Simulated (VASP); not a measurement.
# TaC (d.b) (Fm-3m) in VASP: single point with PBE+D3(BJ)

Aim: the single point of TaC (d.b) with PBE+D3(BJ).

Program: VASP 6.6.1. These are calculated values, not measurements. Logs are shortened: lines on timing, memory, paths and dates and some standing lists are left out, and cuts for length are marked.

**1. The cell of the first run**

The structure is cubic, space group Fm-3m (No. 225). Conventional cell: a = 4.444 Å, b = 4.444 Å, c = 4.444 Å, α = 90.00°, β = 90.00°, γ = 90.00°. Within 2.9 Å of Ta (site symmetry m-3m) lie 6 C at 2.22 Å. Within 2.9 Å of C (site symmetry m-3m) lie 6 Ta at 2.22 Å.

**2. Single point, PBE+D3(BJ)**

INCAR

```
  ALGO = Normal
  EDIFF = 1E-6
  ENCUT = 600
  GGA = PE
  GGA_COMPAT = False
  ISIF = 2
  ISMEAR = 0
  IVDW = 12
  LASPH = True
  LCHARG = False
  LREAL = False
  LWAVE = False
  NBANDS = 14
  NELM = 120
  PREC = Accurate
  SIGMA = 0.1
```

KPOINTS

```
k-points
0
Gamma
  16 16 16
```

POSCAR

```
TaC
1.0
    0.0000000000      2.2222236456      2.2222236456
    2.2222236456      0.0000000000      2.2222236456
    2.2222236456      2.2222236456      0.0000000000
Ta C
1 1
Direct
    0.0000000000      0.0000000000      0.0000000000
    0.5000000000      0.5000000000      0.5000000000
```

Potentials or basis: VASP PAW PBE potentials, release 64 (Ta_pv, C).

Command:

```
cat potpaw_PBE.64/Ta_pv/POTCAR potpaw_PBE.64/C/POTCAR > POTCAR
mpirun -np 1 vasp_std > vasp.out
```

OUTCAR:

```text
EDIFF = 1E-6
   ENCUT = 600
   GGA = PE
   ISIF = 2
   ISMEAR = 0
   IVDW = 12
   LASPH = True
   LREAL = False
   NELM = 120
   PREC = Accurate
 IVDW          = 12

 ion  position               nearest neighbor table
   1  0.000  0.000  0.000-   2 2.22   2 2.22   2 2.22   2 2.22   2 2.22   2 2.22
   2  0.500  0.500  0.500-   1 2.22   1 2.22   1 2.22   1 2.22   1 2.22   1 2.22

  LATTYP: Found a face centered cubic cell.
 ALAT       =     4.4444472912

  Lattice vectors:

 A1 = (   0.0000000000,   2.2222236456,   2.2222236456)
 A2 = (   2.2222236456,   0.0000000000,   2.2222236456)
 A3 = (   2.2222236456,   2.2222236456,   0.0000000000)

Analysis of symmetry for initial positions (statically):
=====================================================================
 Subroutine PRICEL returns:
 Original cell was already a primitive cell.

 Routine SETGRP: Setting up the symmetry group for a
 face centered cubic supercell.

 Subroutine GETGRP returns: Found 48 space group operations
 (whereof 48 operations were pure point group operations)
 out of a pool of 48 trial point group operations.

The static configuration has the point symmetry O_h .

Analysis of symmetry for dynamics (positions and initial velocities):
=====================================================================
 Subroutine PRICEL returns:
 Original cell was already a primitive cell.

 Routine SETGRP: Setting up the symmetry group for a
 face centered cubic supercell.

 Subroutine GETGRP returns: Found 48 space group operations
 (whereof 48 operations were pure point group operations)
 out of a pool of 48 trial point group operations.

The dynamic configuration has the point symmetry O_h .

 Subroutine INISYM returns: Found 48 space group operations
 (whereof 48 operations are pure point group operations),
 and found     1 'primitive' translations

----------------------------------------------------------------------------------------

                                     Primitive cell

  volume of cell :      21.9479

  direct lattice vectors                    reciprocal lattice vectors
     0.000000000  2.222223646  2.222223646    -0.224999856  0.224999856  0.224999856
     2.222223646  0.000000000  2.222223646     0.224999856 -0.224999856  0.224999856
     2.222223646  2.222223646  0.000000000     0.224999856  0.224999856 -0.224999856

  length of vectors
     3.142698818  3.142698818  3.142698818     0.389711182  0.389711182  0.389711182

  position of ions in fractional coordinates (direct lattice)
     0.000000000  0.000000000  0.000000000
     0.500000000  0.500000000  0.500000000

  ion indices of the primitive-cell ions
   primitive index   ion index
                 1           1
                 2           2

----------------------------------------------------------------------------------------

 KPOINTS: k-points

Automatic generation of k-mesh.
 Grid dimensions read from file:
 generate k-points for:   16   16   16

 Generating k-lattice:

  Cartesian coordinates                     Fractional coordinates (reciprocal lattice)
    -0.014062491  0.014062491  0.014062491     0.062500000  0.000000000  0.000000000
     0.014062491 -0.014062491  0.014062491     0.000000000  0.062500000  0.000000000
     0.014062491  0.014062491 -0.014062491     0.000000000  0.000000000  0.062500000

  Length of vectors
     0.024356949  0.024356949  0.024356949

  Shift w.r.t. Gamma in fractional coordinates (k-lattice)
     0.000000000  0.000000000  0.000000000

 Subroutine IBZKPT returns following result:
 ===========================================

 Found    145 irreducible k-points:

 Following reciprocal coordinates:
            Coordinates               Weight
  0.000000  0.000000  0.000000      1.000000
  0.062500  0.000000  0.000000      8.000000
  0.125000  0.000000  0.000000      8.000000
  0.187500  0.000000  0.000000      8.000000
  0.250000  0.000000  0.000000      8.000000
  0.312500  0.000000  0.000000      8.000000
[... 16 lines left out ...]
 -0.125000  0.062500  0.000000     24.000000
 -0.062500  0.062500  0.000000     12.000000
 [... further k-points ...]
   k-points           NKPTS =    145   k-points in BZ     NKDIM =    145   number of bands    NBANDS=     14
   number of dos      NEDOS =    301   number of ions     NIONS =      2
   total plane-waves  NPLWV =  21952
   dimension x,y,z NGX =    28 NGY =   28 NGZ =   28
   dimension x,y,z NGXF=    56 NGYF=   56 NGZF=   56
   ions per type =               1   1
   NGX,Y,Z   is equivalent  to a cutoff of  14.81, 14.81, 14.81 a.u.
   NGXF,Y,Z  is equivalent  to a cutoff of  29.62, 29.62, 29.62 a.u.
 SYSTEM =  unknown system
   PREC   = accura    normal or accurate (medium, high low for compatibility)
   ISTART =      0    job   : 0-new  1-cont  2-samecut
   ICHARG =      2    charge: 1-file 2-atom 10-const
   ISPIN  =      1    spin polarized calculation?
   LNONCOLLINEAR =      F non collinear calculations
   LSORBIT =      F    spin-orbit coupling
   LASPH  =      T    aspherical Exc in radial PAW
   ENCUT  =  600.0 eV  44.10 Ry    6.64 a.u.   6.28  6.28  6.28*2*pi/ulx,y,z
   NELM   =    120;   NELMIN=  2; NELMDL= -5     # of ELM steps
   EDIFF  = 0.1E-05   stopping-criterion for ELM
   LREAL  =      F    real-space projection
   EDIFFG = 0.1E-04   stopping-criterion for IOM
   NSW    =      0    number of steps for IOM
   IBRION =     -1    ionic relax: 0-MD 1-quasi-New 2-CG
   NFREE  =      0    steps in history (QN), initial steepest desc. (CG)
   ISIF   =      2    stress and relaxation
   ISYM   =      2    0-nonsym 1-usesym 2-fastsym
   POTIM  = 0.5000    time-step for ionic-motion
   TEBEG  =    0.0;   TEEND  =   0.0 temperature during run
   PSTRESS=    0.0 pullay stress
   NELECT =      15.0000    total number of electrons
   NUPDOWN=      -1.0000    fix difference up-down
   EMIN   =  10.00;   EMAX   =-10.00  energy-range for DOS
   EFERMI =   0.00;   METHOD = LEGACY
   ISMEAR =     0;   SIGMA  =   0.10  broadening in eV -4-tet -1-fermi 0-gaus
   EFERMI_NEDOS =   21; number of points for ismear=-14 and -15
   IALGO  =     38    algorithm
   IMIX   =      4    mixing-type and parameters
     AMIX     =   0.40;   BMIX     =  1.00
     AMIX_MAG =   1.60;   BMIX_MAG =  1.00
  volume/ion in A,a.u.               =      10.97        74.06
  Fermi-wavevector in a.u.,A,eV,Ry     =   1.442030  2.725041 28.292624  2.079449
  Thomas-Fermi vector in A             =   2.560595
   LORBIT       =      0    0 simple, 1 ext, 2 COOP (PROOUT), +10 PAW based schemes
   GGA     = PE    functional components
   LHFCALC =     F    Hartree Fock is set to
   AEXX    =    0.0000 exact exchange contribution
   IVDW    =    12    specifies the selected vdW correction
   LEPSILON=     F    determine dielectric tensor
   LRPA    =     F    only Hartree local field effects (RPA)
 non-spin polarized calculation
 Gauss-broadening in eV      SIGMA  =   0.10
  energy-cutoff  :      600.00
  volume of cell :       21.95
 maximum number of plane-waves:       754
 NGX is ok and might be reduce to    28
   NGX = 13   NGY = 13   NGZ = 13

 number of electron      14.9999999 magnetization

 Free energy of the ion-electron system (eV)
  ---------------------------------------------------
  ext. energy  EPLUGINS =         0.00000000
  ---------------------------------------------------
  free energy    TOTEN  =       -22.19660789 eV

  energy without entropy =      -22.19499696  energy(sigma->0) =      -22.19580243

 E-fermi :   8.4467     XC(G=0): -13.2411

 val. band max:        8.4210119776   @ k =   0.4375   0.1875   0.0625
 cond. band min:       8.4686166659   @ k =   0.1250   0.0625   0.0000
 fundamental gap:      0.0476046884
 Fermi energy:         8.4467486779

 k-point     1 :       0.0000    0.0000    0.0000
  band No.  band energies     occupation
      1     -26.5796      2.00000
      2     -26.5796      2.00000
      3     -26.5796      2.00000
      4      -6.4003      2.00000
      5       7.1224      2.00000
      6       7.1224      2.00000
      7       7.1224      2.00000
      8       7.9857      2.00000
      9       7.9857      2.00000
     10       7.9857      2.00000
     11       9.1316      0.00000
     12       9.1316      0.00000
     13      15.1319      0.00000
     14      18.5276      0.00000

 k-point     2 :       0.0625    0.0000    0.0000
  band No.  band energies     occupation
      1     -26.6094      2.00000
      2     -26.5826      2.00000
      3     -26.5826      2.00000
      4      -6.2884      2.00000
      5       6.5172      2.00000
      6       6.8639      2.00000
      7       6.8639      2.00000
      8       7.6203      2.00000
      9       7.6203      2.00000
     10       8.3543      1.80897
     11       9.9774      0.00000
     12       9.9774      0.00000
     13      15.3490      0.00000
     14      18.8116      0.00000

 k-point     3 :       0.1250    0.0000    0.0000
  band No.  band energies     occupation
      1     -26.6932      2.00000
      2     -26.5910      2.00000
      3     -26.5910      2.00000
      4      -5.9616      2.00000
      5       5.4788      2.00000
      6       5.9865      2.00000
      7       5.9865      2.00000
      8       7.7940      2.00000
      9       7.7940      2.00000
     10       8.7770      0.00000
     11      11.3356      0.00000
     12      11.3356      0.00000
     13      15.9151      0.00000
     14      19.5979      0.00000

 k-point     4 :       0.1875    0.0000    0.0000
  band No.  band energies     occupation
      1     -26.8162      2.00000
      2     -26.6036      2.00000
      3     -26.6036      2.00000
      4      -5.4452      2.00000
      5       4.3443      2.00000
      6       5.0981      2.00000
      7       5.0981      2.00000
      8       8.2638      1.99032
      9       8.2638      1.99032
     10       9.1258      0.00000
     11      12.8060      0.00000
     12      12.8060      0.00000
     13      16.6146      0.00000
     14      20.6526      0.00000

 k-point     5 :       0.2500    0.0000    0.0000
  band No.  band energies     occupation
      1     -26.9578      2.00000
      2     -26.6184      2.00000
      3     -26.6184      2.00000
      4      -4.7765      2.00000
      5       3.2056      2.00000
      6       4.3386      2.00000
      7       4.3386      2.00000
      8       8.9043      0.00000
      9       8.9043      0.00000
     10       9.5112      0.00000
     11      14.3060      0.00000
[... 276 lines left out ...]
 k-point    22 :      -0.1875    0.0625    0.0000
  band No.  band energies     occupation
      1     -26.8675      2.00000
      2     -26.6376      2.00000
      3     -26.5987      2.00000
      4      -5.1591      2.00000
      5       3.8297      2.00000
      6       4.5982      2.00000
      7       4.9039      2.00000
      8       8.1139      2.00000
      9       8.9260      0.00000
     10       9.5784      0.00000
     11      12.4486      0.00000
     12      14.1529      0.00000
     13      16.9977      0.00000
     14      21.1550      0.00000

 k-point    23 :      -0.1250    0.0625    0.0000
  band No.  band energies     occupation
      1     -26.7418      2.00000
      2     -26.6188      2.00000
      3     -26.5876      2.00000
      4      -5.7198      2.00000
      5       4.9473      2.00000
      6       5.4024      2.00000
      7       5.5759      2.00000
      8       7.6044      2.00000
      9       8.5407      0.18409
     10       9.1819      0.00000
     11      11.1069      0.00000
     12      12.6660      0.00000
     13      16.3366      0.00000
     14      20.1490      0.00000

 k-point    24 :      -0.0625    0.0625    0.0000
  band No.  band energies     occupation
      1     -26.6504      2.00000
      2     -26.5995      2.00000
      3     -26.5820      2.00000
      4      -6.1061      2.00000
      5       5.9984      2.00000
      6       6.1886      2.00000
      7       6.3199      2.00000
      8       7.2926      2.00000
      9       8.2046      1.99939
     10       8.7888      0.00000
     11      10.1126      0.00000
     12      11.2442      0.00000
     13      15.6978      0.00000
     14      19.2630      0.00000

 [... further k-points ...]

------------------------ aborting loop because EDIFF is reached ----------------------------------------

 Edisp (eV)   -0.92664

 E8    (eV) :    -0.4351

  FORCE on cell =-STRESS in cart. coord.  units (eV):
  Direction    XX          YY          ZZ          XY          YZ          ZX
  --------------------------------------------------------------------------------------
  -------------------------------------------------------------------------------------
  Total       0.08691     0.08691     0.08691    -0.00000     0.00000    -0.00000
  in kB       6.34445     6.34445     6.34445    -0.00000     0.00000    -0.00000
  external pressure =        6.34 kB  Pullay stress =        0.00 kB

 VOLUME and BASIS-vectors are now :
 -----------------------------------------------------------------------------
  energy-cutoff  :      600.00
  volume of cell :       21.95
      direct lattice vectors                 reciprocal lattice vectors
     0.000000000  2.222223646  2.222223646    -0.224999856  0.224999856  0.224999856
     2.222223646  0.000000000  2.222223646     0.224999856 -0.224999856  0.224999856
     2.222223646  2.222223646  0.000000000     0.224999856  0.224999856 -0.224999856

 POSITION                                       TOTAL-FORCE (eV/Angst)
 -----------------------------------------------------------------------------------
      0.00000      0.00000      0.00000        -0.000000     -0.000000     -0.000000
      2.22222      2.22222      2.22222         0.000000      0.000000      0.000000
 -----------------------------------------------------------------------------------
    total drift:                                0.000000      0.000000      0.000000

  FREE ENERGIE OF THE ION-ELECTRON SYSTEM (eV)
  ---------------------------------------------------
  free  energy   TOTEN  =       -23.1232498095 eV

  energy  without entropy=      -23.1216388830  energy(sigma->0) =      -23.12244435
```

Wall time 47 s (1 thread of Intel Xeon Platinum 8375C at 2.90GHz (Ice Lake), shared host); peak memory 0.21 GiB.

Results:

```
Free energy                : -23.1232 eV
Pressure                   : 0.6 GPa
Dispersion energy per atom : -0.463 eV
```

Levels at points of the mesh, in eV from the Fermi level:
```tsv
k point	band 5	band 6	band 7	band 8	band 9	band 10	band 11	band 12
(0.00, 0.00, 0.00)	-1.32	-1.32	-1.32	-0.46	-0.46	-0.46	0.68	0.68
(0.50, 0.00, 0.00)	-8.76	-5.50	-5.50	2.78	2.78	3.77	5.45	10.07
(0.50, 0.50, 0.00)	-4.60	-4.57	-1.75	-1.75	2.66	4.17	4.17	6.99
```

Caveat: spin-orbit coupling is left out, which moves the levels of the heavy elements; pairwise dispersion overbinds metals, which lowers pressure and volume.
